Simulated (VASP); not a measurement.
# GaPPt in VASP: single point with PBE+D3(BJ)

Aim: the single point of GaPPt with PBE+D3(BJ).

All numbers are computed with VASP 6.6.1; they aren't measurements. Logs are shortened: lines on timing, memory, paths and dates and some standing lists are left out, and cuts for length are marked.

### Step 1. The cell of the first run

The cell holds a slab with vacuum, 3 atoms: a = 3.881 Å, b = 3.881 Å, c = 15.897 Å, α = 90.00°, β = 90.00°, γ = 120.00°.

### Step 2. Single point, PBE+D3(BJ), collinear spin

File INCAR:

```
SYSTEM = GaPPt
PREC = Accurate ; ENCUT = 400
EDIFF = 1E-6 ; ISMEAR = 0
SIGMA = 0.05 ; LREAL = .FALSE.
LASPH = .TRUE. ; NELM = 200
ALGO = Normal ; ISIF = 2
LWAVE = .FALSE. ; LCHARG = .FALSE.
ISPIN = 2 ; MAGMOM = 0 0 2
LORBIT = 11 ; LMAXMIX = 4
LDIPOL = .TRUE. ; IDIPOL = 3
DIPOL = 0.5 0.5 0.311 ; GGA = PE
IVDW = 12 ; NBANDS = 25
GGA_COMPAT = .FALSE. ; NELMDL = -8
```

File KPOINTS:

```
regular mesh
0
G
  9 9 1
  0 0 0
```

File POSCAR:

```
GaPPt
1.0
    3.8812079347      0.0000000000      0.0000000000
   -1.9406039674      3.3612246689      0.0000000000
    0.0000000000      0.0000000000     15.8968054313
Ga P Pt
1 1 1
Direct
    0.3333333333      0.6666666667      0.2765842137
    0.6666666667      0.3333333334      0.2516228822
    0.6666666667      0.8333333334      0.4037384815
```

Potentials or basis: VASP PAW PBE potentials, release 64 (Ga_d, P, Pt).

On the command line:

```
> cat potpaw_PBE.64/Ga_d/POTCAR potpaw_PBE.64/P/POTCAR potpaw_PBE.64/Pt/POTCAR > POTCAR
> mpirun -np 1 vasp_std > vasp.out
```

OUTCAR:

```text
SYSTEM = GaPPt
   PREC = Accurate
   ENCUT = 400
   EDIFF = 1E-6
   ISMEAR = 0
   LREAL = .FALSE.
   LASPH = .TRUE.
   NELM = 200
   ISIF = 2
   ISPIN = 2
   LORBIT = 11
   GGA = PE
   IVDW = 12
   NELMDL = -8
 IVDW          = 12

 ion  position               nearest neighbor table
   1  0.333  0.667  0.277-   2 2.28   2 2.28   2 2.28   3 2.31
   2  0.667  0.333  0.252-   1 2.28   1 2.28   1 2.28   3 3.10   3 3.10
   3  0.667  0.833  0.404-   1 2.31   2 3.10   2 3.10

  LATTYP: Found a hexagonal cell.
 ALAT       =     3.8812079347
 C/A-ratio  =     4.0958396712

  Lattice vectors:

 A1 = (   3.8812079347,   0.0000000000,   0.0000000000)
 A2 = (  -1.9406039674,   3.3612246689,   0.0000000000)
 A3 = (   0.0000000000,   0.0000000000,  15.8968054313)

Analysis of symmetry for initial positions (statically):
=====================================================================
 Subroutine PRICEL returns:
 Original cell was already a primitive cell.

 Routine SETGRP: Setting up the symmetry group for a
 hexagonal supercell.

 Subroutine GETGRP returns: Found  2 space group operations
 (whereof  2 operations were pure point group operations)
 out of a pool of 24 trial point group operations.

The static configuration has the point symmetry C_1h.

Analysis of symmetry for dynamics (positions and initial velocities):
=====================================================================
 Subroutine PRICEL returns:
 Original cell was already a primitive cell.

 Routine SETGRP: Setting up the symmetry group for a
 hexagonal supercell.

 Subroutine GETGRP returns: Found  2 space group operations
 (whereof  2 operations were pure point group operations)
 out of a pool of 24 trial point group operations.

The dynamic configuration has the point symmetry C_1h.

Analysis of structural, dynamic, and magnetic symmetry:
=====================================================================
 Subroutine PRICEL returns:
 Original cell was already a primitive cell.

 Routine SETGRP: Setting up the symmetry group for a
 hexagonal supercell.

 Subroutine GETGRP returns: Found  2 space group operations
 (whereof  2 operations were pure point group operations)
 out of a pool of 24 trial point group operations.

The overall configuration has the point symmetry C_1h.

 Subroutine INISYM returns: Found  2 space group operations
 (whereof  2 operations are pure point group operations),
 and found     1 'primitive' translations

----------------------------------------------------------------------------------------

                                     Primitive cell

  volume of cell :     207.3836

  direct lattice vectors                    reciprocal lattice vectors
     3.881207935  0.000000000  0.000000000     0.257651746  0.148755305  0.000000000
    -1.940603967  3.361224669  0.000000000     0.000000000  0.297510610  0.000000000
     0.000000000  0.000000000 15.896805431     0.000000000  0.000000000  0.062905721

  length of vectors
     3.881207935  3.881207935 15.896805431     0.297510610  0.297510610  0.062905721

  position of ions in fractional coordinates (direct lattice)
     0.333333333  0.666666667  0.276584214
     0.666666667  0.333333333  0.251622882
     0.666666667  0.833333333  0.403738481

  ion indices of the primitive-cell ions
   primitive index   ion index
                 1           1
                 2           2
                 3           3

----------------------------------------------------------------------------------------

 KPOINTS: regular mesh

Automatic generation of k-mesh.
 Grid dimensions read from file:
 generate k-points for:    9    9    1

 Generating k-lattice:

  Cartesian coordinates                     Fractional coordinates (reciprocal lattice)
     0.028627972  0.016528367  0.000000000     0.111111111 -0.000000000  0.000000000
     0.000000000  0.033056734  0.000000000     0.000000000  0.111111111  0.000000000
     0.000000000  0.000000000  0.062905721     0.000000000  0.000000000  1.000000000

  Length of vectors
     0.033056734  0.033056734  0.062905721

  Shift w.r.t. Gamma in fractional coordinates (k-lattice)
     0.000000000  0.000000000  0.000000000

 Subroutine IBZKPT returns following result:
 ===========================================

 Found     25 irreducible k-points:

 Following reciprocal coordinates:
            Coordinates               Weight
  0.000000  0.000000  0.000000      1.000000
  0.111111 -0.000000  0.000000      2.000000
  0.000000  0.111111  0.000000      4.000000
  0.222222 -0.000000  0.000000      2.000000
  0.000000  0.222222  0.000000      4.000000
  0.333333 -0.000000  0.000000      2.000000
[... 16 lines left out ...]
 -0.222222 -0.444444  0.000000      4.000000
  0.444444  0.333333  0.000000      4.000000
   k-points           NKPTS =     25   k-points in BZ     NKDIM =     25   number of bands    NBANDS=     25
   number of dos      NEDOS =    301   number of ions     NIONS =      3
   total plane-waves  NPLWV =  84672
   dimension x,y,z NGX =    28 NGY =   28 NGZ =  108
   dimension x,y,z NGXF=    56 NGYF=   56 NGZF=  216
   ions per type =               1   1   1
   NGX,Y,Z   is equivalent  to a cutoff of  11.99, 11.99, 11.29 a.u.
   NGXF,Y,Z  is equivalent  to a cutoff of  23.99, 23.99, 22.59 a.u.
 SYSTEM =  GaPPt
   PREC   = accura    normal or accurate (medium, high low for compatibility)
   ISTART =      0    job   : 0-new  1-cont  2-samecut
   ICHARG =      2    charge: 1-file 2-atom 10-const
   ISPIN  =      2    spin polarized calculation?
   LNONCOLLINEAR =      F non collinear calculations
   LSORBIT =      F    spin-orbit coupling
   LASPH  =      T    aspherical Exc in radial PAW
   ENCUT  =  400.0 eV  29.40 Ry    5.42 a.u.   6.33  6.33 25.92*2*pi/ulx,y,z
   NELM   =    200;   NELMIN=  2; NELMDL= -8     # of ELM steps
   EDIFF  = 0.1E-05   stopping-criterion for ELM
   LREAL  =      F    real-space projection
   EDIFFG = 0.1E-04   stopping-criterion for IOM
   NSW    =      0    number of steps for IOM
   IBRION =     -1    ionic relax: 0-MD 1-quasi-New 2-CG
   NFREE  =      0    steps in history (QN), initial steepest desc. (CG)
   ISIF   =      2    stress and relaxation
   ISYM   =      2    0-nonsym 1-usesym 2-fastsym
   POTIM  = 0.5000    time-step for ionic-motion
   TEBEG  =    0.0;   TEEND  =   0.0 temperature during run
   PSTRESS=    0.0 pullay stress
   NELECT =      28.0000    total number of electrons
   NUPDOWN=      -1.0000    fix difference up-down
   EMIN   =  10.00;   EMAX   =-10.00  energy-range for DOS
   EFERMI =   0.00;   METHOD = LEGACY
   ISMEAR =     0;   SIGMA  =   0.05  broadening in eV -4-tet -1-fermi 0-gaus
   EFERMI_NEDOS =   21; number of points for ismear=-14 and -15
   IALGO  =     38    algorithm
   IMIX   =      4    mixing-type and parameters
     AMIX     =   0.40;   BMIX     =  1.00
     AMIX_MAG =   1.60;   BMIX_MAG =  1.00
  volume/ion in A,a.u.               =      69.13       466.50
  Fermi-wavevector in a.u.,A,eV,Ry     =   0.839852  1.587090  9.596887  0.705351
  Thomas-Fermi vector in A             =   1.954138
   LORBIT       =     11    0 simple, 1 ext, 2 COOP (PROOUT), +10 PAW based schemes
   GGA     = PE    functional components
   LHFCALC =     F    Hartree Fock is set to
   AEXX    =    0.0000 exact exchange contribution
   IVDW    =    12    specifies the selected vdW correction
   LEPSILON=     F    determine dielectric tensor
   LRPA    =     F    only Hartree local field effects (RPA)
 spin polarized calculation
 Gauss-broadening in eV      SIGMA  =   0.05
  energy-cutoff  :      400.00
  volume of cell :      207.38
 maximum number of plane-waves:      3783
 NGX is ok and might be reduce to    28
   NGX = 13   NGY = 13   NGZ = 51

 dipolmoment           0.000000      0.000000     -0.007058 electrons x Angstroem

 number of electron      27.9999994 magnetization       0.0005092

 dipolmoment           0.000000      0.000000      0.028899 electrons x Angstroem

 Free energy of the ion-electron system (eV)
  ---------------------------------------------------
  ext. energy  EPLUGINS =         0.00000000
  ---------------------------------------------------
  free energy    TOTEN  =       -11.74183834 eV

  energy without entropy =      -11.73863916  energy(sigma->0) =      -11.74023875

 E-fermi :  -1.8453     XC(G=0):  -3.9460

 val. band max:       -1.9188425956   @ k =   0.1111  -0.0000   0.0000
 cond. band min:      -1.8305629487   @ k =   0.3333   0.3333   0.0000
 fundamental gap:      0.0882796469
 Fermi energy:        -1.8453164092

 spin component 1

 k-point     1 :       0.0000    0.0000    0.0000
  band No.  band energies     occupation
      1     -16.5870      1.00000
      2     -16.5195      1.00000
      3     -16.5151      1.00000
      4     -16.4118      1.00000
      5     -16.3867      1.00000
      6     -13.7528      1.00000
[... 661 lines left out ...]
     24       6.9315      0.00000
     25       7.3269      0.00000

 [... further k-points ...]

 spin component 2

 k-point     1 :       0.0000    0.0000    0.0000
  band No.  band energies     occupation
      1     -16.5870      1.00000
      2     -16.5195      1.00000
      3     -16.5151      1.00000
      4     -16.4118      1.00000
      5     -16.3868      1.00000
      6     -13.7527      1.00000
[... 661 lines left out ...]
     24       6.9262      0.00000
     25       7.3479      0.00000

 [... further k-points ...]

------------------------ aborting loop because EDIFF is reached ----------------------------------------

 vacuum level on the upper side and lower side of the slab       (xc-potential included)         0.191        -0.195

 Edisp (eV)   -0.66933

 E8    (eV) :    -0.3121

  FORCE on cell =-STRESS in cart. coord.  units (eV):
  Direction    XX          YY          ZZ          XY          YZ          ZX
  --------------------------------------------------------------------------------------
  -------------------------------------------------------------------------------------
  Total      -0.22472    -0.98098    -0.16786     0.65494     0.68674     1.18946
  in kB      -1.73609    -7.57872    -1.29685     5.05986     5.30550     9.18941
  external pressure =       -3.54 kB  Pullay stress =        0.00 kB

 VOLUME and BASIS-vectors are now :
 -----------------------------------------------------------------------------
  energy-cutoff  :      400.00
  volume of cell :      207.38
      direct lattice vectors                 reciprocal lattice vectors
     3.881207935  0.000000000  0.000000000     0.257651746  0.148755305  0.000000000
    -1.940603967  3.361224669  0.000000000     0.000000000  0.297510610  0.000000000
     0.000000000  0.000000000 15.896805431     0.000000000  0.000000000  0.062905721

 POSITION                                       TOTAL-FORCE (eV/Angst)
 -----------------------------------------------------------------------------------
     -0.00000      2.24082      4.39681        -0.777776     -0.449049     -0.408450
      1.94060      1.12041      4.00000         0.158332      0.091413      0.377069
      0.97030      2.80102      6.41815         0.619444      0.357636      0.031382
 -----------------------------------------------------------------------------------
    total drift:                                0.000042      0.000026     -0.000823

  FREE ENERGIE OF THE ION-ELECTRON SYSTEM (eV)
  ---------------------------------------------------
  free  energy   TOTEN  =       -12.4111667281 eV

  energy  without entropy=      -12.4079675503  energy(sigma->0) =      -12.40956714

 vacuum level on the upper side and lower side of the slab         3.071         2.728

 total charge

# of ion       s       p       d       tot
------------------------------------------
    1        0.883   0.916  10.059  11.857
    2        1.053   1.446   0.000   2.499
    3        0.465   0.128   8.355   8.948
--------------------------------------------------
tot          2.401   2.490  18.414  23.304

 magnetization (x)

# of ion       s       p       d       tot
------------------------------------------
    1       -0.000  -0.000   0.000  -0.000
    2        0.000   0.000   0.000   0.000
    3        0.000   0.000   0.000   0.000
--------------------------------------------------
tot          0.000   0.000   0.000   0.000
```

Run time: 6.6 min. Hardware: 1 thread of Intel Xeon 8481C, shared host; peak memory 0.44 GiB.

Results:

```
Free energy                                           : -12.4112 eV
Largest force                                         : 0.987 eV/Å
Band gap on the k mesh                                : zero (filled and empty bands overlap)
Net moment                                            : 0.00 μB per cell
Valence electrons inside the program's atomic spheres : Ga 11.86; P 2.50; Pt 8.95
Dispersion energy per atom                            : -0.223 eV
```

Forces on the atoms (eV/Å):
```
Ga  -0.778 -0.449 -0.408
P    0.158  0.091  0.377
Pt   0.619  0.358  0.031
```

Caveat: spin-orbit coupling is left out, which moves the levels of the heavy elements.

The gap in the log of VASP goes by the Fermi energy; the results here count the filled bands.